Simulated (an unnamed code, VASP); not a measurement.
## Two plane-wave programs on AlGa2As3

```
Al Ga As
1.0
     4.44550    0.00000    0.00000
    -2.22275    3.84992    0.00000
     0.00000    0.00000    7.58826
Al Ga As
1 2 3
Direct
  0.66667 0.33333 0.00000
  0.33333 0.66667 0.25838
  0.33333 0.66667 0.74162
  0.66667 0.33333 0.50000
  0.00000 0.00000 0.00000
  0.00000 0.00000 0.50000
```

Change from the starting cell: species swapped into the Sr2Si3Ni type (P-6m2, No. 187).

Alike in both runs: functional PBE; k mesh 12 × 12 × 6; occupations gaussian, width 0.1 eV; no spin polarisation.

The unnamed code relaxed the structure, and its values are those at the end. VASP's run is a single point on that final structure, the one shown.

|  | VASP | unnamed code |
| --- | --- | --- |
| version | VASP 6.6.1 | unnamed code |
| potentials or method | VASP PAW PBE potentials, release 64 (Al, Ga_d, As) | scalar-relativistic, plane waves, PAW |
| plane-wave cutoff (eV) | 520 | 420 |
| valence electrons in the cell | 44 | 74 |

The unnamed code gave:

| Item | Value |
| --- | --- |
| gap on the k mesh at the Fermi level (eV) | none |
| pressure (GPa) | 0.0 |

Question: Which values does VASP return?

Answer: gap on the k mesh at the Fermi level (eV): none; pressure (GPa): 0.1.

A gap of «none» marks a metal or a gap that the smearing closes. VASP's potentials hold 44 valence electrons a cell and the unnamed code's 74, so a difference there can come from the potentials and not from the codes.

Time and hardware:

|  | unnamed code | VASP |
| --- | --- | --- |
| wall time | 154 s | not given |
| run on | 1 thread | 1 core |
| processor | AMD EPYC (Zen 3) | Intel Xeon 6975P-C (Granite Rapids) |
| launch command | `dft run input.yaml --threads 1 --pin off --max-ram 2560MiB --backend cpu --events-out ev --progress --plain --runs-dir out` | `mpirun -np 1 vasp_std > vasp.out` |

Each run was timed once on a host shared with other jobs, which can slow it. The unnamed code's time covers its whole relaxation, of 2 steps. The unnamed code was a development build. These times show the scale of the cost.
